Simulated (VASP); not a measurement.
Set up this calculation in VASP 6.6.1, as the native input.

| Quantity | Value |
| --- | --- |
| Task | G0W0 quasiparticle levels |
| Functional | PBE |
| Potentials or basis | VASP PAW PBE potentials, release 64 (Ba_sv_GW, F_GW) |
| Cutoff | 500 eV |
| k mesh | 4 × 4 × 4 |
| Occupations | gaussian, width 0.01 eV |
| Spin | no spin polarisation |
| Dipole correction | no |
| GW scheme | G0W0 |
| GW iterations | 1 |
| Cutoff of the response function | 150 |
| Frequency points | 48 |
| Empty bands | 258 |
| Further INCAR settings | ALGO = EVGW0; EDIFF = 1e-08; NBANDS = 270 |

BaF2:

```
Ba F
1.0
    -0.15426    3.06679    3.06679
     3.06679   -0.15426    3.06679
     3.06679    3.06679   -0.15426
Ba F
1 2
Direct
  0.00000 0.00000 0.00000
  0.25535 0.25535 0.25535
  0.74465 0.74465 0.74465
```

One way to write it, as run:

POSCAR

```
BaF2
1.0
   -0.1542567023      3.0667936203      3.0667936203
    3.0667936203     -0.1542567023      3.0667936203
    3.0667936203      3.0667936203     -0.1542567023
Ba F
1 2
Direct
    0.0000000000      0.0000000000      0.0000000000
    0.2553485122      0.2553485122      0.2553485122
    0.7446514878      0.7446514878      0.7446514878
```

INCAR.step1

```
ALGO = Normal ; EDIFF = 1E-8
ENCUT = 500 ; GGA = PE
ISMEAR = 0 ; LASPH = T
LCHARG = F ; LREAL = F
LWAVE = T ; NELM = 100
PREC = Accurate ; SIGMA = 0.01
```

INCAR.step2

```
ALGO = Exact ; EDIFF = 1E-8
ENCUT = 500 ; GGA = PE
ISMEAR = 0 ; ISTART = 1
LASPH = T ; LCHARG = F
LOPTICS = T ; LREAL = F
LWAVE = T ; NBANDS = 270
NELM = 1 ; PREC = Accurate
SIGMA = 0.01
```

INCAR.step3

```
ALGO = EVGW0 ; EDIFF = 1E-8
ENCUT = 500 ; ENCUTGW = 150.0
GGA = PE ; ISMEAR = 0
ISTART = 1 ; LASPH = T
LCHARG = F ; LREAL = F
LWAVE = F ; NBANDS = 270
NBANDSGW = 20 ; NELMGW = 1
NOMEGA = 48 ; PREC = Accurate
PRECFOCK = Fast ; SIGMA = 0.01
```

KPOINTS

```
k-points
0
Gamma
  4 4 4
```

Potentials or basis: VASP PAW PBE potentials, release 64 (Ba_sv_GW, F_GW).

Launch:

```bash
$ cat potpaw_PBE.64/Ba_sv_GW/POTCAR potpaw_PBE.64/F_GW/POTCAR > POTCAR
$ cp INCAR.step1 INCAR
$ mpirun -np 1 vasp_std > vasp.out
$ cp INCAR.step2 INCAR
$ mpirun -np 1 vasp_std > vasp.out
$ cp INCAR.step3 INCAR
$ mpirun -np 1 vasp_std > vasp.out
```

Results of the run:

| Item | Value |
| --- | --- |
| Quasiparticle gap | 9.34 eV |
| Least direct quasiparticle gap | 9.44 eV |
| Band gap of the starting levels on the mesh | 6.63 eV |
| Least direct gap of the starting levels on the mesh | 6.71 eV |

Caveat: the k points lie up to 0.43 Å⁻¹ apart; bands, screening cutoff and mesh are small and nothing is extrapolated, so the quasiparticle values aren't converged; spin-orbit coupling is left out, which moves the levels of the heavy elements.

It took 13 min on 1 thread of Intel(R) Xeon(R) Platinum 8488C (Sapphire Rapids) (shared host), peak memory 0.9 GiB.
